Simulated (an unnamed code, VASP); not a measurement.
# One calculation of W, two programs

File INCAR:

```
SYSTEM = W
PREC = Accurate
ENCUT = 600
EDIFF = 1E-7
ISMEAR = 0
SIGMA = 0.1
LREAL = .FALSE.
LASPH = .TRUE.
NELM = 100
ALGO = Fast
ISIF = 3
LWAVE = .FALSE.
LCHARG = .FALSE.
GGA = PE
IBRION = 2
NSW = 100
EDIFFG = -0.01
```

The input KPOINTS:

```
Automatic mesh
0
G
  18 18 18
  0 0 0
```

The input POSCAR:

```
W
1.0
   -2.5573030913      2.5573030913      1.3486553056
    2.5573030913     -2.5573030913      1.3486553056
    2.5573030913      2.5573030913     -1.3486553056
W
2
Direct
    0.0000000000      0.0000000000      0.0000000000
    0.7500000000      0.2500000000      0.5000000000
```

Input for the unnamed code:

```yaml
crystal:
  lattice:
    - [-2.5573030913, 2.5573030913, 1.3486553056]
    - [2.5573030913, -2.5573030913, 1.3486553056]
    - [2.5573030913, 2.5573030913, -1.3486553056]
  atoms:
    - { symbol: W, position: [0.0, 0.0, 0.0] }
    - { symbol: W, position: [0.75, 0.25, 0.5] }
basis:
  ecutwfc: 420
kpoints:
  mp_grid: { grid: [18, 18, 18] }
hamiltonian:
  xc: pbe
scf:
  occupations: { method: gaussian, width: 0.1 }
output:
  forces: true
  stress: true
  eigenvalues: true
relax:
  adjacent_minimum: "off"
  f_tol: 0.01
  max_steps: 80
  cell: { stress_tol: 0.05 }
```

Alike in both runs: task relaxation of cell and atoms; functional PBE; k mesh 18 × 18 × 18; occupations gaussian, width 0.1 eV; no spin polarisation.

|  | VASP | unnamed code |
| --- | --- | --- |
| version | VASP 6.6.1 | unnamed code |
| potentials or method | VASP PAW PBE potentials, release 64 (W_sv) | scalar-relativistic, plane waves, PAW |
| plane-wave cutoff (eV) | 600 | 420 |
| valence electrons in the cell | 28 | 28 |

```csv
,VASP,unnamed code,unnamed code less VASP
"gap on the k mesh at the Fermi level, each at its own relaxed structure (eV)",none,none,-
relaxed volume (Å³/atom),17.66,17.61,-0.046
relaxed length of the cell vector where the two differ most in proportion (Å),3.865,3.861,-0.0035
```

A gap of «none» marks a metal or a gap that the smearing closes.

Spin-orbit coupling is off throughout.
